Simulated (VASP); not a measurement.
# Zn27Se27F (a cell with a defect) in VASP: single point with PBE

Aim: the single point of Zn27Se27F (a cell with a defect) with PBE.

Everything below comes from runs of VASP 6.6.1. Logs are shortened: lines on timing, memory, paths and dates and some standing lists are left out, and cuts for length are marked.

## Step 1: The cell of the first run

The cell holds a defect, 55 atoms: a = 12.017 Å, b = 12.017 Å, c = 12.017 Å, α = 60.00°, β = 60.00°, γ = 60.00°.

## Step 2: Single point, PBE

File INCAR:

```
ALGO = Normal ; EDIFF = 1E-6
ENCUT = 520 ; GGA = PE
ISIF = 2 ; ISMEAR = -1
LASPH = True ; LCHARG = False
LREAL = Auto ; LWAVE = False
NBANDS = 280 ; NELECT = 494.0
NELM = 80 ; PREC = Accurate
SIGMA = 0.01
```

File KPOINTS:

```
Automatic mesh
0
Gamma
  1 1 1
  0.25 0.25 0.25
```

File POSCAR:

```
Zn27Se27F
1.0
    0.0000000000      8.4973275000      8.4973275000
    8.4973275000      0.0000000000      8.4973275000
    8.4973275000      8.4973275000      0.0000000000
Zn Se F
27 27 1
Direct
   -0.0089960638     -0.0088133004     -0.0085632218
    0.0016354554      0.0017959764      0.3279295755
   -0.0073781433     -0.0071887897      0.6844080683
    0.0016367499      0.3276461923      0.0020699449
    0.0015308931      0.3286267947      0.3288982918
   -0.0006136047      0.3350275719      0.6634802531
   -0.0073710823      0.6841315108     -0.0069356512
   -0.0006093681      0.6632044016      0.3352878890
   -0.0010112003      0.6640993301      0.6643655314
    0.3275002052      0.0017953292      0.0020667086
    0.3284715694      0.0016818817      0.3289004102
    0.3348485156     -0.0004238391      0.6634783113
    0.3284682743      0.3286258532      0.0019613814
    0.3314984035      0.3316551586      0.3319297155
    0.3316725759      0.3318589874      0.6658132807
    0.3348431610      0.6632105212     -0.0001687589
    0.3316820494      0.6655425485      0.3321238354
    0.3340796856      0.6637042647      0.6639744673
    0.6839914079     -0.0071967333     -0.0069431242
    0.6630336420     -0.0004203675      0.3352928318
    0.6639206268     -0.0008037821      0.6643589999
    0.6630421153      0.3350223938     -0.0001653461
    0.6653773201      0.3318539859      0.3321141853
    0.6635216778      0.3342891044      0.6639575796
    0.6639302181      0.6640988593     -0.0005652954
    0.6635363295      0.6636968506      0.3345270028
    0.6649284143      0.6651377742      0.6653693764
    0.0781052631      0.0782581347      0.0785346922
    0.0792829863      0.0794405653      0.4211088133
    0.0886023870      0.0887689100      0.7412361710
    0.0792794558      0.4208447303      0.0797104148
    0.0810876714      0.4142164110      0.4144802586
    0.0813428693      0.4148085383      0.7499002480
    0.0885849698      0.7409697343      0.0890291094
    0.0813482239      0.7496251616      0.4150727979
    0.0876556776      0.7425349911      0.7427966028
    0.4206851507      0.0794391531      0.0797140630
    0.4140444746      0.0812510169      0.4144828477
    0.4146255985      0.0815296927      0.7499021898
    0.4140442392      0.4142180586      0.0815219256
    0.4146663171      0.4148379005      0.4151050433
    0.4142601895      0.4144518968      0.7499203132
    0.4146351309      0.7496235140      0.0817888330
    0.4142747234      0.7496432261      0.4147159210
    0.4145894106      0.7484164874      0.7486696258
    0.7408002693      0.0887657325      0.0890481743
    0.7494695832      0.0815261622      0.4150662076
    0.7423507568      0.0878642726      0.7427848933
    0.7494650524      0.4148071261      0.0817843022
    0.7494881185      0.4144446592      0.4147005044
    0.7482180721      0.4148039487      0.7486653892
    0.7423637020      0.7425306957      0.0881024652
    0.7482270161      0.7484173112      0.4150317850
    0.7480864425      0.7482970969      0.7485348187
   -0.0841924123      0.9159195641      0.9162467258
```

Potentials or basis: VASP PAW PBE potentials, release 64 (Zn, Se, F).

Launch:

```bash
cat potpaw_PBE.64/Zn/POTCAR potpaw_PBE.64/Se/POTCAR potpaw_PBE.64/F/POTCAR > POTCAR
mpirun -np 1 vasp_std > vasp.out
```

OUTCAR:

```text
EDIFF = 1E-6
   ENCUT = 520
   GGA = PE
   ISIF = 2
   ISMEAR = -1
   LASPH = True
   LREAL = Auto
   NELECT = 494.0
   NELM = 80
   PREC = Accurate

 ion  position               nearest neighbor table
   1  0.991  0.991  0.991-  55 2.21  30 2.47  46 2.47  34 2.47  28 2.56
   2  0.002  0.002  0.328-  29 2.44  28 2.45  47 2.47  35 2.47
   3  0.993  0.993  0.684-  55 2.27  30 2.46  48 2.47  36 2.47  29 2.58
   4  0.002  0.328  0.002-  31 2.44  28 2.45  33 2.47  49 2.47
   5  0.002  0.329  0.329-  29 2.45  31 2.45  32 2.46  50 2.47
   6  0.999  0.335  0.663-  30 2.42  33 2.44  32 2.44  51 2.46
   7  0.993  0.684  0.993-  55 2.27  34 2.46  52 2.47  36 2.47  31 2.58
   8  0.999  0.663  0.335-  34 2.42  35 2.44  32 2.44  53 2.46
   9  0.999  0.664  0.664-  36 2.41  33 2.45  35 2.45  54 2.46
  10  0.328  0.002  0.002-  37 2.44  28 2.45  39 2.47  43 2.47
  11  0.328  0.002  0.329-  37 2.45  29 2.45  38 2.46  44 2.47
  12  0.335  1.000  0.663-  30 2.42  39 2.44  38 2.44  45 2.46
  13  0.328  0.329  0.002-  37 2.45  31 2.45  40 2.46  42 2.47
  14  0.331  0.332  0.332-  41 2.45  38 2.46  40 2.46  32 2.46
  15  0.332  0.332  0.666-  42 2.45  39 2.46  33 2.46  41 2.46
  16  0.335  0.663  1.000-  34 2.42  43 2.44  40 2.44  45 2.46
  17  0.332  0.666  0.332-  44 2.45  35 2.46  43 2.46  41 2.46
  18  0.334  0.664  0.664-  36 2.42  42 2.45  44 2.45  45 2.45
  19  0.684  0.993  0.993-  55 2.27  46 2.46  52 2.47  48 2.47  37 2.58
  20  0.663  1.000  0.335-  46 2.42  47 2.44  38 2.44  53 2.46
  21  0.664  0.999  0.664-  48 2.41  47 2.45  39 2.45  54 2.46
  22  0.663  0.335  1.000-  46 2.42  49 2.44  40 2.44  51 2.46
  23  0.665  0.332  0.332-  50 2.45  47 2.46  49 2.46  41 2.46
  24  0.664  0.334  0.664-  48 2.42  50 2.45  42 2.45  51 2.45
  25  0.664  0.664  0.999-  52 2.41  49 2.45  43 2.45  54 2.46
[... 28 lines left out ...]
  54  0.748  0.748  0.749-  27 2.45  21 2.46  25 2.46   9 2.46
  55  0.916  0.916  0.916-   1 2.21   7 2.27  19 2.27   3 2.27

  LATTYP: Found a face centered cubic cell.
 ALAT       =    16.9946550000

  Lattice vectors:

 A1 = (   0.0000000000,   8.4973275000,   8.4973275000)
 A2 = (   8.4973275000,   0.0000000000,   8.4973275000)
 A3 = (   8.4973275000,   8.4973275000,   0.0000000000)

Analysis of symmetry for initial positions (statically):
=====================================================================
 Subroutine PRICEL returns:
 Original cell was already a primitive cell.

 Routine SETGRP: Setting up the symmetry group for a
 face centered cubic supercell.

 Subroutine GETGRP returns: Found  1 space group operations
 (whereof  1 operations were pure point group operations)
 out of a pool of 48 trial point group operations.

The static configuration has the point symmetry C_1 .

Analysis of symmetry for dynamics (positions and initial velocities):
=====================================================================
 Subroutine PRICEL returns:
 Original cell was already a primitive cell.

 Routine SETGRP: Setting up the symmetry group for a
 face centered cubic supercell.

 Subroutine GETGRP returns: Found  1 space group operations
 (whereof  1 operations were pure point group operations)
 out of a pool of 48 trial point group operations.

The dynamic configuration has the point symmetry C_1 .

 Subroutine INISYM returns: Found  1 space group operations
 (whereof  1 operations are pure point group operations),
 and found     1 'primitive' translations

----------------------------------------------------------------------------------------

                                     Primitive cell

  volume of cell :    1227.0918

  direct lattice vectors                    reciprocal lattice vectors
     0.000000000  8.497327500  8.497327500    -0.058842030  0.058842030  0.058842030
     8.497327500  0.000000000  8.497327500     0.058842030 -0.058842030  0.058842030
     8.497327500  8.497327500  0.000000000     0.058842030  0.058842030 -0.058842030

  length of vectors
    12.017035794 12.017035794 12.017035794     0.101917386  0.101917386  0.101917386

  position of ions in fractional coordinates (direct lattice)
     0.991003936  0.991186700  0.991436778
     0.001635455  0.001795976  0.327929576
     0.992621857  0.992811210  0.684408068
     0.001636750  0.327646192  0.002069945
     0.001530893  0.328626795  0.328898292
     0.999386395  0.335027572  0.663480253
[... 47 lines left out ...]
     0.748086442  0.748297097  0.748534819
     0.915807588  0.915919564  0.916246726

  ion indices of the primitive-cell ions
   primitive index   ion index
                 1           1
                 2           2
                 3           3
                 4           4
                 5           5
                 6           6
[... 47 lines left out ...]
                54          54
                55          55

----------------------------------------------------------------------------------------

 KPOINTS: Automatic mesh

Automatic generation of k-mesh.
 Grid dimensions read from file:
 generate k-points for:    1    1    1

 Generating k-lattice:

  Cartesian coordinates                     Fractional coordinates (reciprocal lattice)
    -0.058842030  0.058842030  0.058842030     1.000000000  0.000000000  0.000000000
     0.058842030 -0.058842030  0.058842030     0.000000000  1.000000000  0.000000000
     0.058842030  0.058842030 -0.058842030     0.000000000  0.000000000  1.000000000

  Length of vectors
     0.101917386  0.101917386  0.101917386

  Shift w.r.t. Gamma in fractional coordinates (k-lattice)
     0.250000000  0.250000000  0.250000000

 Subroutine IBZKPT returns following result:
 ===========================================

 Found      4 irreducible k-points:

 Following reciprocal coordinates:
            Coordinates               Weight
  0.250000  0.250000  0.250000      2.000000
  0.250000  0.000000  0.000000      2.000000
  0.000000  0.000000 -0.250000      2.000000
  0.000000  0.250000  0.000000      2.000000
   k-points           NKPTS =      4   k-points in BZ     NKDIM =      4   number of bands    NBANDS=    280
   number of dos      NEDOS =    301   number of ions     NIONS =     55
   total plane-waves  NPLWV = 729000
   dimension x,y,z NGX =    90 NGY =   90 NGZ =   90
   dimension x,y,z NGXF=   180 NGYF=  180 NGZF=  180
   ions per type =              27  27   1
   NGX,Y,Z   is equivalent  to a cutoff of  12.45, 12.45, 12.45 a.u.
   NGXF,Y,Z  is equivalent  to a cutoff of  24.90, 24.90, 24.90 a.u.
 SYSTEM =  unknown system
   PREC   = accura    normal or accurate (medium, high low for compatibility)
   ISTART =      0    job   : 0-new  1-cont  2-samecut
   ICHARG =      2    charge: 1-file 2-atom 10-const
   ISPIN  =      1    spin polarized calculation?
   LNONCOLLINEAR =      F non collinear calculations
   LSORBIT =      F    spin-orbit coupling
   LASPH  =      T    aspherical Exc in radial PAW
   ENCUT  =  520.0 eV  38.22 Ry    6.18 a.u.  22.34 22.34 22.34*2*pi/ulx,y,z
   NELM   =     80;   NELMIN=  2; NELMDL= -5     # of ELM steps
   EDIFF  = 0.1E-05   stopping-criterion for ELM
   LREAL  =      T    real-space projection
   EDIFFG = 0.1E-04   stopping-criterion for IOM
   NSW    =      0    number of steps for IOM
   IBRION =     -1    ionic relax: 0-MD 1-quasi-New 2-CG
   NFREE  =      0    steps in history (QN), initial steepest desc. (CG)
   ISIF   =      2    stress and relaxation
   ISYM   =      2    0-nonsym 1-usesym 2-fastsym
   POTIM  = 0.5000    time-step for ionic-motion
   TEBEG  =    0.0;   TEEND  =   0.0 temperature during run
   PSTRESS=    0.0 pullay stress
   NELECT =     494.0000    total number of electrons
   NUPDOWN=      -1.0000    fix difference up-down
   EMIN   =  10.00;   EMAX   =-10.00  energy-range for DOS
   EFERMI =   0.00;   METHOD = LEGACY
   ISMEAR =    -1;   SIGMA  =   0.01  broadening in eV -4-tet -1-fermi 0-gaus
   EFERMI_NEDOS =   21; number of points for ismear=-14 and -15
   IALGO  =     38    algorithm
   IMIX   =      4    mixing-type and parameters
     AMIX     =   0.40;   BMIX     =  1.00
     AMIX_MAG =   1.60;   BMIX_MAG =  1.00
  volume/ion in A,a.u.               =      22.31       150.56
  Fermi-wavevector in a.u.,A,eV,Ry     =   1.208810  2.284320 19.881134  1.461222
  Thomas-Fermi vector in A             =   2.344407
   LORBIT       =      0    0 simple, 1 ext, 2 COOP (PROOUT), +10 PAW based schemes
   GGA     = PE    functional components
   LHFCALC =     F    Hartree Fock is set to
   AEXX    =    0.0000 exact exchange contribution
   IVDW    =     0    specifies the selected vdW correction
   LEPSILON=     F    determine dielectric tensor
   LRPA    =     F    only Hartree local field effects (RPA)
 non-spin polarized calculation
  energy-cutoff  :      520.00
  volume of cell :     1227.09
 maximum number of plane-waves:     33081
 NGX is ok and might be reduce to    90
   NGX = 45   NGY = 45   NGZ = 45

 number of electron     493.9999949 magnetization

 Free energy of the ion-electron system (eV)
  ---------------------------------------------------
  ext. energy  EPLUGINS =         0.00000000
  ---------------------------------------------------
  free energy    TOTEN  =      -160.39527673 eV

  energy without entropy =     -160.39527673  energy(sigma->0) =     -160.39527673

 E-fermi :   1.9169     XC(G=0):  -9.3692

 val. band max:        1.6556262134   @ k =   0.0000   0.0000  -0.2500
 cond. band min:       3.6224635318   @ k =   0.0000   0.0000  -0.2500
 fundamental gap:      1.9668373184
 Fermi energy:         1.9168899459

 k-point     1 :       0.2500    0.2500    0.2500
  band No.  band energies     occupation
      1     -20.5246      2.00000
      2     -11.5192      2.00000
      3     -11.2015      2.00000
      4     -11.0508      2.00000
      5     -11.0508      2.00000
      6     -11.0330      2.00000
[... 1037 lines left out ...]
    258       5.0822      0.00000
    259       5.0992      0.00000
 [bands above 259 left out]

------------------------ aborting loop because EDIFF is reached ----------------------------------------

  FORCE on cell =-STRESS in cart. coord.  units (eV):
  Direction    XX          YY          ZZ          XY          YZ          ZX
  --------------------------------------------------------------------------------------
  -------------------------------------------------------------------------------------
  Total       34.4719154     34.4604833     34.4491568      0.7278756      0.7173243      0.7246232
  in kB       45.0089551     44.9940285     44.9792399      0.9503655      0.9365890      0.9461189
  external PRESSURE =      44.9940745 kB  Pullay stress =       0.0000000 kB

 VOLUME and BASIS-vectors are now :
 -----------------------------------------------------------------------------
  energy-cutoff  :      520.00
  volume of cell :     1227.09
      direct lattice vectors                 reciprocal lattice vectors
     0.000000000  8.497327500  8.497327500    -0.058842030  0.058842030  0.058842030
     8.497327500  0.000000000  8.497327500     0.058842030 -0.058842030  0.058842030
     8.497327500  8.497327500  0.000000000     0.058842030  0.058842030 -0.058842030

 POSITION                                       TOTAL-FORCE (eV/Angst)
 -----------------------------------------------------------------------------------
     16.84700     16.84545     16.84332        -0.004202     -0.003344     -0.005106
      2.80179      2.80042      0.02916        -0.029291     -0.028706     -0.025058
     14.25188     14.25027     16.87087        -0.039292     -0.039089     -0.024167
      2.80171      0.03150      2.79803        -0.028266     -0.024785     -0.028848
      5.58721      2.80776      2.80546        -0.027275     -0.030015     -0.030188
      8.48465     14.12992     11.33895        -0.020024     -0.026443     -0.032821
[... 47 lines left out ...]
     12.71907     12.71728     12.71526         0.028665      0.031971      0.035510
     15.56852     15.56757     15.56479        -0.030127     -0.033742     -0.030511
 -----------------------------------------------------------------------------------
    total drift:                               -0.005881      0.000290      0.028060

  FREE ENERGIE OF THE ION-ELECTRON SYSTEM (eV)
  ---------------------------------------------------
  free  energy   TOTEN  =      -160.3952767287 eV

  energy  without entropy=     -160.3952767287  energy(sigma->0) =     -160.39527673
```

Run time: 87 min. Hardware: 1 thread of Intel Xeon Platinum 8259CL at 2.50GHz (Skylake/Cascade Lake), shared host; peak memory 1.9 GiB.

What came out:

```
Free energy   : -160.3953 eV
Largest force : 0.123 eV/Å
```

Forces in eV/Å, atoms in the order of the input:
```
Zn  -0.004 -0.003 -0.005
Zn  -0.029 -0.029 -0.025
Zn  -0.039 -0.039 -0.024
Zn  -0.028 -0.025 -0.029
Zn  -0.027 -0.030 -0.030
Zn  -0.020 -0.026 -0.033
Zn  -0.039 -0.023 -0.040
Zn  -0.020 -0.033 -0.026
Zn  -0.035 -0.023 -0.023
Zn  -0.025 -0.028 -0.029
Zn  -0.030 -0.028 -0.030
Zn  -0.027 -0.020 -0.033
Zn  -0.030 -0.030 -0.028
Zn  -0.029 -0.030 -0.030
Zn  -0.027 -0.027 -0.025
Zn  -0.026 -0.032 -0.021
Zn  -0.027 -0.025 -0.028
Zn  -0.030 -0.025 -0.025
Zn  -0.023 -0.039 -0.040
Zn  -0.032 -0.020 -0.027
Zn  -0.023 -0.036 -0.024
Zn  -0.032 -0.027 -0.021
Zn  -0.024 -0.027 -0.028
Zn  -0.024 -0.030 -0.025
Zn  -0.023 -0.023 -0.036
Zn  -0.024 -0.025 -0.030
Zn  -0.026 -0.026 -0.027
Se   0.073  0.072  0.069
Se   0.037  0.035  0.000
Se   0.020  0.018  0.024
Se   0.035  0.003  0.035
Se   0.029  0.033  0.035
Se   0.028  0.027  0.021
Se   0.021  0.027  0.018
Se   0.028  0.021  0.028
Se   0.018  0.017  0.019
Se   0.003  0.035  0.035
Se   0.034  0.029  0.034
Se   0.025  0.030  0.021
Se   0.033  0.033  0.030
Se   0.031  0.032  0.035
Se   0.025  0.028  0.034
Se   0.026  0.021  0.028
Se   0.027  0.031  0.027
Se   0.033  0.035  0.036
Se   0.026  0.020  0.018
Se   0.021  0.028  0.027
Se   0.019  0.016  0.019
Se   0.021  0.025  0.030
Se   0.030  0.026  0.028
Se   0.032  0.033  0.037
Se   0.020  0.018  0.015
Se   0.032  0.036  0.034
Se   0.029  0.032  0.036
F   -0.030 -0.034 -0.031
```

Levels at points of the mesh, in eV from the Fermi level:
| k point | band 245 | band 246 | band 247 | band 248 | band 249 | band 250 |
| --- | --- | --- | --- | --- | --- | --- |
| (0.25, 0.25, 0.25) | -0.65 | -0.26 | -0.26 | 1.71 | 2.39 | 2.57 |

Caveat: the cell carries a net charge on a neutralising background, which shifts energy and pressure; the cell is charged against a uniform background, so pressure and absolute levels hang on convention.
